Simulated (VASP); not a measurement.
# Li4Nb4O11 (a cell with a defect) in VASP: notebook

Li4Nb4O11 (a cell with a defect) is run at these levels: PBEsol; tasks: single point.

Program: VASP 6.6.1. These are calculated values, not measurements. Logs are shortened: lines on timing, memory, paths and dates and some standing lists are left out, and cuts for length are marked.

## 1. The cell of the first run

The cell holds a defect, 19 atoms: a = 5.195 Å, b = 5.598 Å, c = 7.637 Å, α = 95.84°, β = 90.00°, γ = 90.00°.

## 2. Single point, PBEsol

Contents of INCAR:

```
PREC = Accurate ; ENCUT = 520
EDIFF = 1E-6 ; ISMEAR = 0
SIGMA = 0.05 ; LREAL = Auto
LASPH = True ; NELM = 100
ALGO = Normal ; ISIF = 2
LWAVE = False ; LCHARG = False
GGA = PS ; NELECT = 128.0
NBANDS = 80
```

Contents of KPOINTS:

```
Automatic mesh
0
Gamma
  4 4 4
```

Contents of POSCAR:

```
Li4Nb4O11
1.0
    5.1950821957      0.0000000000      0.0000000000
    0.0000000000      2.9993821042     -4.7271664166
    0.0000000000      5.9987642083      4.7271664167
Li Nb O
4 4 11
Direct
    0.0000000000      0.2865432153      0.3567283924
    0.5000000000      0.7865432153      0.8567283924
    0.0000000000      0.7134567847      0.6432716076
    0.5000000000      0.2134567847      0.1432716076
    0.0000000000      0.7111568631      0.1444215685
    0.5000000000      0.2111568631      0.6444215685
    0.0000000000      0.2888431369      0.8555784315
    0.5000000000      0.7888431369      0.3555784315
    0.8020967884      0.0253128181      0.7589912829
    0.3020967884      0.5253128181      0.2589912829
    0.3273039138      0.1547135204      0.8883919851
    0.3705992977      0.8526167320      0.5862951967
    0.8705992977      0.3526167320      0.0862951967
    0.1979032116      0.9746871819      0.2410087171
    0.6979032116      0.4746871819      0.7410087171
    0.1726960862      0.3452864796      0.6116080149
    0.8119325697      0.9166957506      0.2393561149
    0.6294007023      0.1473832680      0.4137048033
    0.1294007023      0.6473832680      0.9137048033
```

Potentials or basis: VASP PAW PBE potentials, release 64 (Li_sv, Nb_sv, O).

Command:

```
> cat potpaw_PBE.64/Li_sv/POTCAR potpaw_PBE.64/Nb_sv/POTCAR potpaw_PBE.64/O/POTCAR > POTCAR
> mpirun -np 1 vasp_std > vasp.out
```

OUTCAR:

```text
PREC = Accurate
   ENCUT = 520
   EDIFF = 1E-6
   ISMEAR = 0
   LREAL = Auto
   LASPH = True
   NELM = 100
   ISIF = 2
   GGA = PS
   NELECT = 128.0

 ion  position               nearest neighbor table
   1  0.000  0.287  0.357-  18 2.14  16 2.14  14 2.14  10 2.24  13 2.24
   2  0.500  0.787  0.857-  19 2.14  15 2.14   9 2.24  11 2.24  12 2.24
   3  0.000  0.713  0.643-  12 2.14   9 2.14  15 2.24  16 2.24  19 2.24
   4  0.500  0.213  0.143-  13 2.14  11 2.14  10 2.14  14 2.24  18 2.24
   5  0.000  0.711  0.144-  17 1.62  14 1.89  19 1.89  10 2.12  13 2.12
   6  0.500  0.211  0.644-  16 1.89  15 1.89  18 1.89  11 2.12   9 2.12  12 2.12
   7  0.000  0.289  0.856-  11 1.89   9 1.89  13 1.89  16 2.12  15 2.12  19 2.12
   8  0.500  0.789  0.356-  10 1.89  12 1.89  17 2.01  14 2.12  18 2.12
   9  0.802  0.025  0.759-   7 1.89   6 2.12   3 2.14   2 2.24
  10  0.302  0.525  0.259-   8 1.89   5 2.12   4 2.14   1 2.24
  11  0.327  0.155  0.888-   7 1.89   6 2.12   4 2.14   2 2.24
  12  0.371  0.853  0.586-   8 1.89   6 2.12   3 2.14   2 2.24
  13  0.871  0.353  0.086-   7 1.89   5 2.12   4 2.14   1 2.24
  14  0.198  0.975  0.241-   5 1.89   8 2.12   1 2.14   4 2.24
  15  0.698  0.475  0.741-   6 1.89   7 2.12   2 2.14   3 2.24
  16  0.173  0.345  0.612-   6 1.89   7 2.12   1 2.14   3 2.24
  17  0.812  0.917  0.239-   5 1.62   8 2.01
  18  0.629  0.147  0.414-   6 1.89   8 2.12   1 2.14   4 2.24
  19  0.129  0.647  0.914-   5 1.89   7 2.12   2 2.14   3 2.24

  LATTYP: Found a simple monoclinic cell.
 ALAT       =     5.5984279344
 B/A-ratio  =     0.9279537500
 C/A-ratio  =     1.3642207161
 COS(beta)  =    -0.1018177164

  Lattice vectors:

 A1 = (   0.0000000000,   2.9993821042,  -4.7271664166)
 A2 = (  -5.1950821957,   0.0000000000,   0.0000000000)
 A3 = (   0.0000000000,   5.9987642083,   4.7271664167)

Analysis of symmetry for initial positions (statically):
=====================================================================
 Subroutine PRICEL returns:
 Original cell was already a primitive cell.

 Routine SETGRP: Setting up the symmetry group for a
 simple monoclinic supercell.

 Subroutine GETGRP returns: Found  1 space group operations
 (whereof  1 operations were pure point group operations)
 out of a pool of  4 trial point group operations.

The static configuration has the point symmetry C_1 .

Analysis of symmetry for dynamics (positions and initial velocities):
=====================================================================
 Subroutine PRICEL returns:
 Original cell was already a primitive cell.

 Routine SETGRP: Setting up the symmetry group for a
 simple monoclinic supercell.

 Subroutine GETGRP returns: Found  1 space group operations
 (whereof  1 operations were pure point group operations)
 out of a pool of  4 trial point group operations.

The dynamic configuration has the point symmetry C_1 .

 Subroutine INISYM returns: Found  1 space group operations
 (whereof  1 operations are pure point group operations),
 and found     1 'primitive' translations

----------------------------------------------------------------------------------------

                                     Primitive cell

  volume of cell :     220.9766

  direct lattice vectors                    reciprocal lattice vectors
     5.195082196  0.000000000  0.000000000     0.192489736  0.000000000  0.000000000
     0.000000000  2.999382104 -4.727166417     0.000000000  0.111134001 -0.141028813
     0.000000000  5.998764208  4.727166417     0.000000000  0.111134001  0.070514406

  length of vectors
     5.195082196  5.598427934  7.637491365     0.192489736  0.179554705  0.131617049

  position of ions in fractional coordinates (direct lattice)
     0.000000000  0.286543215  0.356728392
     0.500000000  0.786543215  0.856728392
     0.000000000  0.713456785  0.643271608
     0.500000000  0.213456785  0.143271608
     0.000000000  0.711156863  0.144421569
     0.500000000  0.211156863  0.644421569
[... 11 lines left out ...]
     0.629400702  0.147383268  0.413704803
     0.129400702  0.647383268  0.913704803

  ion indices of the primitive-cell ions
   primitive index   ion index
                 1           1
                 2           2
                 3           3
                 4           4
                 5           5
                 6           6
[... 11 lines left out ...]
                18          18
                19          19

----------------------------------------------------------------------------------------

 KPOINTS: Automatic mesh

Automatic generation of k-mesh.
 Grid dimensions read from file:
 generate k-points for:    4    4    4

 Generating k-lattice:

  Cartesian coordinates                     Fractional coordinates (reciprocal lattice)
     0.048122434  0.000000000  0.000000000     0.250000000  0.000000000  0.000000000
     0.000000000  0.027783500 -0.035257203     0.000000000  0.250000000  0.000000000
[... 55 lines left out ...]
   NUPDOWN=      -1.0000    fix difference up-down
   EMIN   =  10.00;   EMAX   =-10.00  energy-range for DOS
   EFERMI =   0.00;   METHOD = LEGACY
   ISMEAR =     0;   SIGMA  =   0.05  broadening in eV -4-tet -1-fermi 0-gaus
   EFERMI_NEDOS =   21; number of points for ismear=-14 and -15
   IALGO  =     38    algorithm
   IMIX   =      4    mixing-type and parameters
     AMIX     =   0.40;   BMIX     =  1.00
     AMIX_MAG =   1.60;   BMIX_MAG =  1.00
  volume/ion in A,a.u.               =      11.63        78.49
  Fermi-wavevector in a.u.,A,eV,Ry     =   1.364675  2.578863 25.338660  1.862339
  Thomas-Fermi vector in A             =   2.490970
   LORBIT       =      0    0 simple, 1 ext, 2 COOP (PROOUT), +10 PAW based schemes
   GGA     = PS    functional components
   LHFCALC =     F    Hartree Fock is set to
   AEXX    =    0.0000 exact exchange contribution
   IVDW    =     0    specifies the selected vdW correction
   LEPSILON=     F    determine dielectric tensor
   LRPA    =     F    only Hartree local field effects (RPA)
 non-spin polarized calculation
 Gauss-broadening in eV      SIGMA  =   0.05
  energy-cutoff  :      520.00
  volume of cell :      220.98
 maximum number of plane-waves:      5983
 NGX is ok and might be reduce to    40

 number of electron     127.9999976 magnetization

 Free energy of the ion-electron system (eV)
  ---------------------------------------------------
  ext. energy  EPLUGINS =         0.00000000
  ---------------------------------------------------
  free energy    TOTEN  =      -161.75595158 eV

  energy without entropy =     -161.75595158  energy(sigma->0) =     -161.75595158

 E-fermi :   3.8137     XC(G=0): -10.3100

 val. band max:        3.4201340714   @ k =   0.5000   0.5000   0.0000
 cond. band min:       4.7973328431   @ k =   0.0000   0.0000   0.0000
 fundamental gap:      1.3771987717
 Fermi energy:         3.8136710900

 k-point     1 :       0.0000    0.0000    0.0000
  band No.  band energies     occupation
      1     -51.9663      2.00000
      2     -51.1674      2.00000
      3     -50.5694      2.00000
      4     -50.4664      2.00000
      5     -38.9647      2.00000
      6     -38.9399      2.00000
[... 68 lines left out ...]
     75       8.2854      0.00000
     76       8.5364      0.00000

 k-point     2 :       0.2500    0.0000    0.0000
  band No.  band energies     occupation
      1     -51.9657      2.00000
      2     -51.1681      2.00000
      3     -50.5650      2.00000
      4     -50.4708      2.00000
      5     -38.9646      2.00000
      6     -38.9398      2.00000
[... 68 lines left out ...]
     75       8.4020      0.00000
     76       8.4985      0.00000

 k-point     3 :       0.5000    0.0000    0.0000
  band No.  band energies     occupation
      1     -51.9650      2.00000
      2     -51.1689      2.00000
      3     -50.5603      2.00000
      4     -50.4756      2.00000
      5     -38.9646      2.00000
      6     -38.9397      2.00000
[... 1648 lines left out ...]
     75       8.3523      0.00000
     76       8.5279      0.00000

 k-point    24 :       0.2500   -0.2500    0.2500
  band No.  band energies     occupation
      1     -51.9656      2.00000
      2     -51.1681      2.00000
      3     -50.5650      2.00000
      4     -50.4708      2.00000
      5     -38.9646      2.00000
      6     -38.9398      2.00000
[... 68 lines left out ...]
     75       8.4557      0.00000
     76       8.5516      0.00000

 [... further k-points ...]

 [bands above 76 left out]

------------------------ aborting loop because EDIFF is reached ----------------------------------------

  FORCE on cell =-STRESS in cart. coord.  units (eV):
  Direction    XX          YY          ZZ          XY          YZ          ZX
  --------------------------------------------------------------------------------------
  -------------------------------------------------------------------------------------
  Total       -3.6246207     -4.7856289    -19.6793633     -9.9116239     -2.9075536      1.6318801
  in kB      -26.2800859    -34.6979037   -142.6839949    -71.8636105    -21.0810361     11.8318447
  external PRESSURE =     -67.8873282 kB  Pullay stress =       0.0000000 kB

 VOLUME and BASIS-vectors are now :
 -----------------------------------------------------------------------------
  energy-cutoff  :      520.00
  volume of cell :      220.98
      direct lattice vectors                 reciprocal lattice vectors
     5.195082196  0.000000000  0.000000000     0.192489736  0.000000000  0.000000000
     0.000000000  2.999382104 -4.727166417     0.000000000  0.111134001 -0.141028813
     0.000000000  5.998764208  4.727166417     0.000000000  0.111134001  0.070514406

 POSITION                                       TOTAL-FORCE (eV/Angst)
 -----------------------------------------------------------------------------------
      0.00000      2.99938      0.33178         0.343377     -0.398874      0.770315
      2.59754      7.49846      0.33178        -0.354079     -0.630180     -0.382440
      0.00000      5.99876     -0.33178         0.395787      0.924865      0.605257
      2.59754      1.49969     -0.33178        -0.175718      0.091455     -0.349157
      0.00000      2.99938     -2.67905         9.327888    -11.050049      4.477230
      2.59754      4.49907      2.04811         0.091629      1.287790     -0.076653
[... 11 lines left out ...]
      3.26979      2.92378      1.25895        -1.899109      2.239522     -0.393012
      0.67225      7.42285      1.25895        -0.435351      0.568201     -0.893337
 -----------------------------------------------------------------------------------
    total drift:                                0.000436      0.000245     -0.004860

  FREE ENERGIE OF THE ION-ELECTRON SYSTEM (eV)
  ---------------------------------------------------
  free  energy   TOTEN  =      -161.7559515806 eV

  energy  without entropy=     -161.7559515806  energy(sigma->0) =     -161.75595158
```

Run time: 25 min. Hardware: 1 thread of Intel Xeon 8481C, shared host; peak memory 0.55 GiB.

What came out:

- Free energy: -161.7560 eV
- Largest force: 15.138 eV/Å

Forces on the atoms (eV/Å):
```
Li    0.343  -0.399   0.770
Li   -0.354  -0.630  -0.382
Li    0.396   0.925   0.605
Li   -0.176   0.091  -0.349
Nb    9.328 -11.050   4.477
Nb    0.092   1.288  -0.077
Nb    0.684  -1.202  -0.416
Nb   -4.470   3.209  -1.441
O    -0.150  -0.105   0.328
O    -0.065   0.694  -0.496
O    -0.068  -0.009   0.202
O     0.761  -2.087  -0.220
O    -0.721   2.421   0.026
O     5.996   0.890   0.936
O     0.081  -0.013  -0.494
O    -0.350   0.027  -0.223
O    -8.993   3.142  -1.960
O    -1.899   2.240  -0.393
O    -0.435   0.568  -0.893
```

Caveat: the cell carries a net charge on a neutralising background, which shifts energy and pressure; the cell differs from its parent crystal (atoms taken out, atom 17 moved 0.333 of the way to it and +0.900 Å across, host rigid); the cell is charged against a uniform background, so pressure and absolute levels hang on convention; the cutoff is under 1.25 times the usual one of these potentials, so pressure, stress and relaxed cells hold a basis-set (Pulay) error; the PAW data sets were made with another functional, which shifts forces and pressure a little.

## 3. Single point, PBEsol

Contents of INCAR:

```
PREC = Accurate ; ENCUT = 520
EDIFF = 1E-6 ; ISMEAR = 0
SIGMA = 0.05 ; LREAL = Auto
LASPH = True ; NELM = 80
ALGO = Normal ; ISIF = 2
LWAVE = False ; LCHARG = False
GGA = PS ; NBANDS = 80
NELECT = 128.0
```

Contents of KPOINTS:

```
regular mesh
0
Gamma
  4 4 4
```

POSCAR: that of step 2 with these lines changed.

```diff
@@ -24,3 +24,3 @@
     0.1726960862      0.3452864796      0.6116080149
-    0.8119325697      0.9166957506      0.2393561149
+    0.6176877298      0.8320792458      0.0536361261
     0.6294007023      0.1473832680      0.4137048033
```

Potentials or basis: VASP PAW PBE potentials, release 64 (Li_sv, Nb_sv, O).

Command:

```
> cat potpaw_PBE.64/Li_sv/POTCAR potpaw_PBE.64/Nb_sv/POTCAR potpaw_PBE.64/O/POTCAR > POTCAR
> mpirun -np 1 vasp_std > vasp.out
```

It took 22 min on 1 thread of Intel Xeon 8481C, shared host; peak memory 0.54 GiB.

Results (log left out):

```
Free energy   : -162.5932 eV
Largest force : 8.209 eV/Å
```

Forces in eV/Å, atoms in the order of the input:
```
Li   0.321 -0.415  0.677
Li  -0.707 -1.740 -0.876
Li   0.286  0.952  0.551
Li   0.080 -0.573 -0.119
Nb  -0.620 -5.917 -3.384
Nb   0.073  2.488  0.611
Nb  -0.042 -1.324  0.463
Nb  -3.913  0.622 -2.748
O    0.040 -0.366 -0.323
O   -0.514  1.126 -0.384
O   -0.244 -0.231 -0.537
O    0.593 -2.229 -0.325
O    0.033  2.416  0.134
O    0.513  0.626  1.571
O    0.069 -0.605 -0.485
O   -0.257  0.010 -0.398
O    4.403  4.939  4.858
O    0.586 -2.137  0.241
O   -0.698  2.357  0.471
```

Levels at points of the mesh, in eV from the Fermi level:
```
           k point  band 61  band 62  band 63  band 64  band 65  band 66  band 67  band 68
(0.00, 0.00, 0.00)    -1.04    -0.74    -0.57    -0.33     0.42     1.63     2.01     2.43
(0.50, 0.00, 0.00)    -0.90    -0.71    -0.60    -0.31     0.43     1.74     1.92     2.46
(0.00, 0.50, 0.00)    -0.95    -0.73    -0.60    -0.34     0.45     1.74     2.05     2.53
(0.50, 0.50, 0.00)    -0.98    -0.85    -0.54    -0.46     0.46     1.76     1.99     2.55
(0.00, 0.00, 0.50)    -0.91    -0.77    -0.59    -0.31     0.46     1.62     1.99     2.44
(0.50, 0.00, 0.50)    -0.95    -0.66    -0.54    -0.32     0.36     1.71     1.93     2.47
(0.00, 0.50, 0.50)    -0.90    -0.74    -0.59    -0.30     0.37     1.73     2.06     2.48
(0.50, 0.50, 0.50)    -0.96    -0.85    -0.55    -0.47     0.45     1.74     2.02     2.49
```

Caveat: the cell carries a net charge on a neutralising background, which shifts energy and pressure; the cell differs from its parent crystal (atoms taken out, atom 17 moved -0.167 of the way to it and -0.300 Å across, host rigid); the cell is charged against a uniform background, so pressure and absolute levels hang on convention; the cutoff is under 1.25 times the usual one of these potentials, so pressure, stress and relaxed cells hold a basis-set (Pulay) error; the PAW data sets were made with another functional, which shifts forces and pressure a little.

## 4. Single point, PBEsol

Contents of INCAR:

```
PREC = Accurate
ENCUT = 520
EDIFF = 1E-6
ISMEAR = 0
SIGMA = 0.05
LREAL = Auto
LASPH = T
NELM = 60
ALGO = Normal
ISIF = 2
LWAVE = F
LCHARG = F
GGA = PS
NBANDS = 80
NELECT = 128.0
```

Contents of KPOINTS:

```
Automatic mesh
0
Gamma
  4 4 4
```

POSCAR: that of step 3 with these lines changed.

```diff
@@ -24,3 +24,3 @@
     0.1726960862      0.3452864796      0.6116080149
-    0.6176877298      0.8320792458      0.0536361261
+    0.6984692110      0.8135179673      0.1577479027
     0.6294007023      0.1473832680      0.4137048033
```

Command:

```
> cat potpaw_PBE.64/Li_sv/POTCAR potpaw_PBE.64/Nb_sv/POTCAR potpaw_PBE.64/O/POTCAR > POTCAR
> mpirun -np 1 vasp_std > vasp.out
```

It took 21 min on 1 thread of Intel Xeon 8481C, shared host; peak memory 0.55 GiB.

It converged, with:

| Quantity | Value |
| --- | --- |
| Free energy | -164.4815 eV |
| Largest force | 12.744 eV/Å |

Forces in eV/Å, atoms in the order of the input:
```
Li   0.371 -0.391  0.703
Li  -0.152 -0.377 -0.224
Li   0.418  0.936  0.574
Li  -0.144 -0.010 -0.370
Nb  10.819 -6.583  1.420
Nb  -0.309  1.595  0.391
Nb   0.292 -1.073  0.006
Nb  -6.579  3.607  0.745
O   -0.081 -0.138  0.201
O   -0.238  1.012 -0.044
O    0.037 -0.038  0.022
O    0.608 -1.093 -0.031
O   -0.227  1.835  0.367
O    1.406  0.704  1.105
O    0.083 -0.172 -0.474
O   -0.212  0.030 -0.238
O   -5.885  0.065 -4.043
O    0.406 -1.357  0.049
O   -0.613  1.448 -0.157
```

Levels at points of the mesh, in eV from the Fermi level:
```tsv
k point	band 60	band 61	band 62	band 63	band 64	band 65	band 66	band 67	band 68	band 69
(0.00, 0.00, 0.00)	-0.85	-0.76	-0.74	-0.64	-0.28	1.28	2.37	2.88	3.37	3.79
(0.50, 0.00, 0.00)	-0.90	-0.87	-0.83	-0.43	-0.40	1.55	2.42	2.88	3.27	3.34
(0.00, 0.50, 0.00)	-0.89	-0.84	-0.80	-0.49	-0.39	1.39	2.56	2.93	3.47	3.82
(0.50, 0.50, 0.00)	-0.85	-0.76	-0.63	-0.48	-0.43	1.61	2.47	2.87	3.38	3.49
(0.00, 0.00, 0.50)	-0.93	-0.88	-0.73	-0.51	-0.29	1.38	2.31	2.87	3.43	3.82
(0.50, 0.00, 0.50)	-0.90	-0.79	-0.74	-0.41	-0.38	1.56	2.40	2.84	3.29	3.30
(0.00, 0.50, 0.50)	-0.89	-0.75	-0.66	-0.50	-0.41	1.34	2.57	2.84	3.36	3.90
(0.50, 0.50, 0.50)	-0.91	-0.84	-0.79	-0.49	-0.44	1.62	2.46	2.87	3.36	3.48
```

Caveat: the cell carries a net charge on a neutralising background, which shifts energy and pressure; the cell differs from its parent crystal (atoms taken out, atom 17 moved 0.167 of the way to it and -0.000 Å across, host rigid); the cell is charged against a uniform background, so pressure and absolute levels hang on convention; the cutoff is under 1.25 times the usual one of these potentials, so pressure, stress and relaxed cells hold a basis-set (Pulay) error; the PAW data sets were made with another functional, which shifts forces and pressure a little.
